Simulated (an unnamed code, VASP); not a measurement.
One calculation of MgRuO, two programs

```
Mg Ru O
1.0
     3.83571    0.00000    0.00000
     0.00000    3.83571    0.00000
     0.00000    0.00000    3.68212
Mg Ru O
1 1 1
Cartesian
  1.9179 1.9179 0.0000
  0.0000 0.0000 0.0000
  1.9179 1.9179 1.8411
```

Change from the starting cell: species swapped into the YCoC type (P4/mmm, No. 123).

Alike in both runs: functional PBE; k mesh 12 × 12 × 12; occupations gaussian, width 0.1 eV; collinear spin.

The unnamed code relaxed the structure, and its values are those at the end. VASP's run is a single point on that final structure, the one shown.

```csv
,VASP,unnamed code
version,VASP 6.6.1,unnamed code
potentials or method,"VASP PAW PBE potentials, release 64 (Mg, Ru_pv, O)","scalar-relativistic, plane waves, PAW"
plane-wave cutoff (eV),520,420
valence electrons in the cell,22,32
```

|  | VASP | unnamed code | unnamed code less VASP |
| --- | --- | --- | --- |
| gap on the k mesh at the Fermi level (eV) | none | none | - |
| pressure (GPa) | -0.1 | 0.0 | +0.07 |
| net moment per atom (μB) | 0.83 | 0.83 | 0.000 |
| size of the moment on the site where the two differ most (μB) | 2.19 | 2.09 | -0.102 |

Site moments also hang on the region over which each program counts them. A gap of «none» marks a metal or a gap that the smearing closes. VASP's potentials hold 22 valence electrons a cell and the unnamed code's 32, so a difference there can come from the potentials and not from the codes.

How long it took:

- unnamed code: 5.1 min of wall time on 1 thread of an Intel Xeon at 2.5 GHz (Skylake/Cascade Lake), started by `dft run input.yaml --threads 1 --pin off --max-ram 2560MiB --backend cpu --events-out ev --progress --plain --runs-dir out`.

Each run was timed once on a host shared with other jobs, which can slow it. The unnamed code's time covers its whole relaxation, of 5 steps. The unnamed code was a development build. These times show the scale of the cost.
